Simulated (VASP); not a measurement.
# Se (I4_1/amd) in VASP: further runs

Se is run at these levels: PBE; tasks: relaxation of cell and atoms.

Program: VASP 6.6.1. These are calculated values, not measurements. Logs are shortened: lines on timing, memory, paths and dates and some standing lists are left out, and cuts for length are marked.

### 1 The cell of the first run

Symmetry: I4_1/amd, No. 141, tetragonal system. Conventional cell: a = 4.448 Å, b = 4.448 Å, c = 2.446 Å, α = 90.00°, β = 90.00°, γ = 90.00°. Se (site symmetry -4m2) has 10 Se at 2.31 to 2.88 Å within 3.0 Å.

### 2 Relaxation of cell and atoms, PBE, target pressure 130 GPa, at which the enthalpy is minimised

INCAR

```
PREC = Accurate
ENCUT = 600
EDIFF = 1E-7
ISMEAR = -1
SIGMA = 0.08
LREAL = F
LASPH = T
NELM = 80
ALGO = Normal
ISIF = 3
LWAVE = F
LCHARG = F
GGA = PE
IBRION = 2
NSW = 60
EDIFFG = -0.005
PSTRESS = 1300.0
```

KPOINTS

```
regular mesh
0
Gamma
  17 17 17
```

POSCAR

```
Se
1.0
   -2.2240218674      2.2240218674      1.2232120271
    2.2240218674     -2.2240218674      1.2232120271
    2.2240218674      2.2240218674     -1.2232120271
Se
2
Direct
   -0.3750000000     -0.1250000000     -0.2500000000
    0.3750000000      0.1250000000      0.2500000000
```

Potentials or basis: VASP PAW PBE potentials, release 64 (Se).

On the command line:

```bash
$ cat potpaw_PBE.64/Se/POTCAR > POTCAR
$ mpirun -np 1 vasp_std > vasp.out
```

OUTCAR:

```text
PREC = Accurate
   ENCUT = 600
   EDIFF = 1E-7
   ISMEAR = -1
   LREAL = F
   LASPH = T
   NELM = 80
   ISIF = 3
   GGA = PE
   IBRION = 2
   NSW = 60
   EDIFFG = -0.005
   PSTRESS = 1300.0

 ion  position               nearest neighbor table
   1  0.625  0.875  0.750-   2 2.31   2 2.31   2 2.31   2 2.31
   2  0.375  0.125  0.250-   1 2.31   1 2.31   1 2.31   1 2.31

  LATTYP: Found a body centered tetragonal cell.
 ALAT       =     4.4480437348
 C/A-ratio  =     0.5500000000

  Lattice vectors:

 A1 = (  -2.2240218674,   2.2240218674,   1.2232120271)
 A2 = (   2.2240218674,  -2.2240218674,   1.2232120271)
 A3 = (   2.2240218674,   2.2240218674,  -1.2232120271)

Analysis of symmetry for initial positions (statically):
=====================================================================
 Subroutine PRICEL returns:
 Original cell was already a primitive cell.

 Routine SETGRP: Setting up the symmetry group for a
 body centered tetragonal supercell.

 Subroutine GETGRP returns: Found 16 space group operations
 (whereof  4 operations were pure point group operations)
 out of a pool of 16 trial point group operations.

The static configuration has the point symmetry C_2h.
 The point group associated with its full space group is D_4h.

Analysis of symmetry for dynamics (positions and initial velocities):
=====================================================================
 Subroutine PRICEL returns:
 Original cell was already a primitive cell.

 Routine SETGRP: Setting up the symmetry group for a
 body centered tetragonal supercell.

 Subroutine GETGRP returns: Found 16 space group operations
 (whereof  4 operations were pure point group operations)
 out of a pool of 16 trial point group operations.

The dynamic configuration has the point symmetry C_2h.
 The point group associated with its full space group is D_4h.

 Subroutine INISYM returns: Found 16 space group operations
 (whereof  4 operations are pure point group operations),
 and found     1 'primitive' translations

----------------------------------------------------------------------------------------

                                     Primitive cell

  volume of cell :      24.2014

  direct lattice vectors                    reciprocal lattice vectors
    -2.224021867  2.224021867  1.223212027     0.000000000  0.224817933  0.408759879
     2.224021867 -2.224021867  1.223212027     0.224817933  0.000000000  0.408759879
     2.224021867  2.224021867 -1.223212027     0.224817933  0.224817933  0.000000000

  length of vectors
     3.374728759  3.374728759  3.374728759     0.466505886  0.466505886  0.317940570

  position of ions in fractional coordinates (direct lattice)
     0.625000000  0.875000000  0.750000000
     0.375000000  0.125000000  0.250000000

  ion indices of the primitive-cell ions
   primitive index   ion index
                 1           1
                 2           2

----------------------------------------------------------------------------------------

 KPOINTS: regular mesh

Automatic generation of k-mesh.
 Grid dimensions read from file:
 generate k-points for:   17   17   17

 Generating k-lattice:

  Cartesian coordinates                     Fractional coordinates (reciprocal lattice)
     0.000000000  0.013224584  0.024044699     0.058823529  0.000000000 -0.000000000
     0.013224584  0.000000000  0.024044699     0.000000000  0.058823529 -0.000000000
     0.013224584  0.013224584  0.000000000     0.000000000  0.000000000  0.058823529

  Length of vectors
     0.027441523  0.027441523  0.018702386

  Shift w.r.t. Gamma in fractional coordinates (k-lattice)
     0.000000000  0.000000000  0.000000000

 Subroutine IBZKPT returns following result:
 ===========================================

 Found    405 irreducible k-points:

 Following reciprocal coordinates:
            Coordinates               Weight
  0.000000  0.000000  0.000000      1.000000
  0.058824 -0.000000  0.000000      8.000000
  0.117647 -0.000000  0.000000      8.000000
  0.176471  0.000000  0.000000      8.000000
  0.235294 -0.000000  0.000000      8.000000
  0.294118 -0.000000  0.000000      8.000000
[... 16 lines left out ...]
 -0.176471  0.058824 -0.000000     16.000000
 -0.117647  0.058824  0.000000     16.000000
 [... further k-points ...]
   k-points           NKPTS =    405   k-points in BZ     NKDIM =    405   number of bands    NBANDS=     10
   number of dos      NEDOS =    301   number of ions     NIONS =      2
   total plane-waves  NPLWV =  21952
   dimension x,y,z NGX =    28 NGY =   28 NGZ =   28
   dimension x,y,z NGXF=    56 NGYF=   56 NGZF=   56
   ions per type =               2
   NGX,Y,Z   is equivalent  to a cutoff of  13.79, 13.79, 13.79 a.u.
   NGXF,Y,Z  is equivalent  to a cutoff of  27.59, 27.59, 27.59 a.u.
 SYSTEM =  unknown system
   PREC   = accura    normal or accurate (medium, high low for compatibility)
   ISTART =      0    job   : 0-new  1-cont  2-samecut
   ICHARG =      2    charge: 1-file 2-atom 10-const
   ISPIN  =      1    spin polarized calculation?
   LNONCOLLINEAR =      F non collinear calculations
   LSORBIT =      F    spin-orbit coupling
   LASPH  =      T    aspherical Exc in radial PAW
   ENCUT  =  600.0 eV  44.10 Ry    6.64 a.u.   6.74  6.74  6.74*2*pi/ulx,y,z
   NELM   =     80;   NELMIN=  2; NELMDL= -5     # of ELM steps
   EDIFF  = 0.1E-06   stopping-criterion for ELM
   LREAL  =      F    real-space projection
   EDIFFG = -.5E-02   stopping-criterion for IOM
   NSW    =     60    number of steps for IOM
   IBRION =      2    ionic relax: 0-MD 1-quasi-New 2-CG
   NFREE  =      1    steps in history (QN), initial steepest desc. (CG)
   ISIF   =      3    stress and relaxation
   ISYM   =      2    0-nonsym 1-usesym 2-fastsym
   POTIM  = 0.5000    time-step for ionic-motion
   TEBEG  =    0.0;   TEEND  =   0.0 temperature during run
   PSTRESS= 1300.0 pullay stress
   NELECT =      12.0000    total number of electrons
   NUPDOWN=      -1.0000    fix difference up-down
   EMIN   =  10.00;   EMAX   =-10.00  energy-range for DOS
   EFERMI =   0.00;   METHOD = LEGACY
   ISMEAR =    -1;   SIGMA  =   0.08  broadening in eV -4-tet -1-fermi 0-gaus
   EFERMI_NEDOS =   21; number of points for ismear=-14 and -15
   IALGO  =     38    algorithm
   IMIX   =      4    mixing-type and parameters
     AMIX     =   0.40;   BMIX     =  1.00
     AMIX_MAG =   1.60;   BMIX_MAG =  1.00
  volume/ion in A,a.u.               =      12.10        81.66
  Fermi-wavevector in a.u.,A,eV,Ry     =   1.295752  2.448617 22.843826  1.678974
  Thomas-Fermi vector in A             =   2.427252
   LORBIT       =      0    0 simple, 1 ext, 2 COOP (PROOUT), +10 PAW based schemes
   GGA     = PE    functional components
   LHFCALC =     F    Hartree Fock is set to
   AEXX    =    0.0000 exact exchange contribution
   IVDW    =     0    specifies the selected vdW correction
   LEPSILON=     F    determine dielectric tensor
   LRPA    =     F    only Hartree local field effects (RPA)
 conjugate gradient relaxation of ions
 non-spin polarized calculation
  energy-cutoff  :      600.00
  volume of cell :       24.20
 maximum number of plane-waves:       819
   NGX = 13   NGY = 13   NGZ = 13

--------------------------------------- Ionic step        1  -------------------------------------------

 number of electron      11.9999998 magnetization

 Free energy of the ion-electron system (eV)
  ---------------------------------------------------
  ext. energy  EPLUGINS =         0.00000000
  ---------------------------------------------------
  free energy    TOTEN  =        -0.52559371 eV

  energy without entropy =       -0.50797779  energy(sigma->0) =       -0.51678575

------------------------ aborting loop because EDIFF is reached ----------------------------------------

  FORCE on cell =-STRESS in cart. coord.  units (eV):
  Direction    XX          YY          ZZ          XY          YZ          ZX
  --------------------------------------------------------------------------------------
  -------------------------------------------------------------------------------------
  Total       22.7999914     22.7999914     20.4597457      0.0000000     -0.0000000     -0.0000000
  in kB     1509.4037514   1509.4037514   1354.4749375      0.0000000     -0.0000000     -0.0000000
  external PRESSURE =     157.7608134 kB  Pullay stress =    1300.0000000 kB
[... 97 lines left out ...]
  energy  without entropy=       -1.3366022080  energy(sigma->0) =       -1.34580907

  enthalpy is  TOTEN    =        19.0604563765 eV   P V=       20.4154723130

[... ionic steps 4 to 10 ...]

--------------------------------------- Ionic step       11  -------------------------------------------

 number of electron      12.0000002 magnetization

------------------------ aborting loop because EDIFF is reached ----------------------------------------
[... 71 lines left out ...]
--------------------------------------- Ionic step       13  -------------------------------------------

 number of electron      12.0000002 magnetization

 Free energy of the ion-electron system (eV)
  ---------------------------------------------------
  ext. energy  EPLUGINS =         0.00000000
  ---------------------------------------------------
  free energy    TOTEN  =        -1.21823397 eV

  energy without entropy =       -1.19870267  energy(sigma->0) =       -1.20846832

 E-fermi :  13.5320     XC(G=0): -12.8731

 val. band max:       13.5288412203   @ k =   0.2353   0.2353   0.0000
 cond. band min:      13.5325350097   @ k =  -0.2941   0.4118   0.0588
 fundamental gap:      0.0036937894
 Fermi energy:        13.5320444577

 k-point     1 :       0.0000    0.0000    0.0000
  band No.  band energies     occupation
      1      -9.3670      2.00000
      2       1.6880      2.00000
      3       4.5103      2.00000
      4       4.5103      2.00000
      5      12.5494      1.99999
      6      16.8109      0.00000
      7      16.8109      0.00000
      8      18.3432      0.00000
      9      18.8161      0.00000
     10      21.9023      0.00000
[... 287 lines left out ...]
 k-point    24 :      -0.1176    0.0588    0.0000
  band No.  band energies     occupation
      1      -9.1599      2.00000
      2       0.9136      2.00000
      3       4.5131      2.00000
      4       5.4326      2.00000
      5      13.1902      1.97251
      6      15.3225      0.00000
      7      16.5258      0.00000
      8      17.6304      0.00000
      9      17.9191      0.00000
     10      22.4962      0.00000

 [... further k-points ...]

------------------------ aborting loop because EDIFF is reached ----------------------------------------

  FORCE on cell =-STRESS in cart. coord.  units (eV):
  Direction    XX          YY          ZZ          XY          YZ          ZX
  --------------------------------------------------------------------------------------
  -------------------------------------------------------------------------------------
  Total       20.2519744     20.2519744     20.2462559      0.0000000      0.0000000     -0.0000000
  in kB     1299.9278331   1299.9278331   1299.5607731      0.0000000      0.0000000     -0.0000000
  external PRESSURE =      -0.1945203 kB  Pullay stress =    1300.0000000 kB
[... 21 lines left out ...]
  energy  without entropy=       -1.1987026732  energy(sigma->0) =       -1.20846832

  enthalpy is  TOTEN    =        19.0348647829 eV   P V=       20.2530987514

 reached required accuracy - stopping structural energy minimisation
```

Wall time 19 min (1 thread of Intel Xeon 8259CL, shared host); peak memory 0.27 GiB.

What came out:

```
Free energy                                                : -1.2182 eV
Relaxed volume                                             : 12.48 Å³/atom
Relaxed cell                                               : a = 3.441 Å, b = 3.441 Å, c = 3.441 Å, α = 96.98°, β = 96.98°, γ = 139.20°
Space group after relaxing (to 0.1 Å)                      : I4_1/amd (No. 141)
Energy change on relaxing (the run minimises the enthalpy) : -346.3 meV/atom
Ionic steps                                                : 13
Pressure after relaxing                                    : 130.0 GPa
Band gap on the k mesh                                     : zero (bands 6 and 7 overlap by 7.63 eV)
```

The path:
| step | energy change (eV) | largest force (eV/Å) | pressure (GPa) | volume (Å³) |
| --- | --- | --- | --- | --- |
| 1 | 0.0000 | 0.0000 | 145.78 | 24.20 |
| 2 | -2.9793 | 0.0000 | 76.75 | 28.59 |
| 3 | -0.8294 | 0.0000 | 126.02 | 25.16 |
| 4 | -0.7706 | 0.0000 | 127.40 | 25.09 |
| 5 | -0.6723 | 0.0000 | 130.59 | 24.94 |
| 6 | -0.7037 | 0.0000 | 129.73 | 24.97 |
| 7 | -0.7078 | 0.0000 | 129.61 | 24.98 |
| 8 | -0.7059 | 0.0000 | 129.67 | 24.98 |
| 9 | -0.6458 | 0.0000 | 131.09 | 24.90 |
| 10 | -0.6904 | 0.0000 | 130.04 | 24.96 |
| 11 | -0.6911 | 0.0000 | 130.03 | 24.96 |
| 12 | -0.6916 | 0.0000 | 130.01 | 24.96 |
| 13 | -0.6926 | 0.0000 | 129.98 | 24.96 |

Final structure:
```
Se
1.0
    -2.28077    2.28077    1.19960
     2.28077   -2.28077    1.19960
     2.28077    2.28077   -1.19960
Se
2
Direct
  0.62500 0.87500 0.75000
  0.37500 0.12500 0.25000
```

Levels at points of the mesh, in eV from the Fermi level:
```tsv
k point	band 4	band 5	band 6	band 7	band 8	band 9
(0.00, 0.00, 0.00)	-9.02	-0.98	3.28	3.28	4.81	5.28
```

Caveat: the cell is relaxed towards a set pressure, so the run minimises the enthalpy, not the energy.

### 3 Relaxation of cell and atoms, PBE, target pressure 130 GPa, at which the enthalpy is minimised

This run uses another cell than the first one, of 12.44 Å³/atom.

INCAR: that of step 2 with these lines changed.

```diff
@@ -14,3 +14,3 @@
 IBRION = 2
-NSW = 60
+NSW = 32
 EDIFFG = -0.005
```

KPOINTS is that of step 2.

POSCAR

```
Se
1.0
   -2.2785006081      2.2785006081      1.1982212688
    2.2785006081     -2.2785006081      1.1982212688
    2.2785006081      2.2785006081     -1.1982212688
Se
2
Direct
   -0.3750000000     -0.1250000000     -0.2500000000
    0.3750000000      0.1250000000      0.2500000000
```

Potentials or basis: VASP PAW PBE potentials, release 64 (Se).

On the command line:

```bash
$ cat potpaw_PBE.64/Se/POTCAR > POTCAR
$ mpirun -np 1 vasp_std > vasp.out
```

Wall time 6.1 min (1 thread of Intel Xeon 8259CL, shared host); peak memory 0.26 GiB.

Results (log left out):

```yaml
Free_energy: -1.2173 eV
Relaxed_volume: 12.48 Å³/atom
Relaxed_cell: a = 3.441 Å, b = 3.441 Å, c = 3.441 Å, α = 96.98°, β = 96.98°, γ = 139.20°
Space_group_after_relaxing_to_0.1_Å: I4_1/amd (No. 141)
Energy_change_on_relaxing_the_run_minimises_the_enthalpy: -31.4 meV/atom
Ionic_steps: 3
Pressure_after_relaxing: 130.0 GPa
Band_gap_on_the_k_mesh: zero (bands 6 and 7 overlap by 7.63 eV)
```

Step by step:
```tsv
step	energy change (eV)	largest force (eV/Å)	pressure (GPa)	volume (Å³)
1	0.0000	0.0000	131.51	24.88
2	-0.3369	0.0000	123.47	25.31
3	-0.0628	0.0000	130.00	24.96
```

Final structure:
```
Se
1.0
    -2.28079    2.28079    1.19952
     2.28079   -2.28079    1.19952
     2.28079    2.28079   -1.19952
Se
2
Direct
  0.62500 0.87500 0.75000
  0.37500 0.12500 0.25000
```

Levels at points of the mesh, in eV from the Fermi level:
```csv
k point,band 2,band 3,band 4,band 5,band 6,band 7,band 8,band 9,band 10
"(0.00, 0.00, 0.00)",-11.85,-9.02,-9.02,-0.98,3.28,3.28,4.81,5.29,8.37
```

Caveat: the cell is relaxed towards a set pressure, so the run minimises the enthalpy, not the energy.
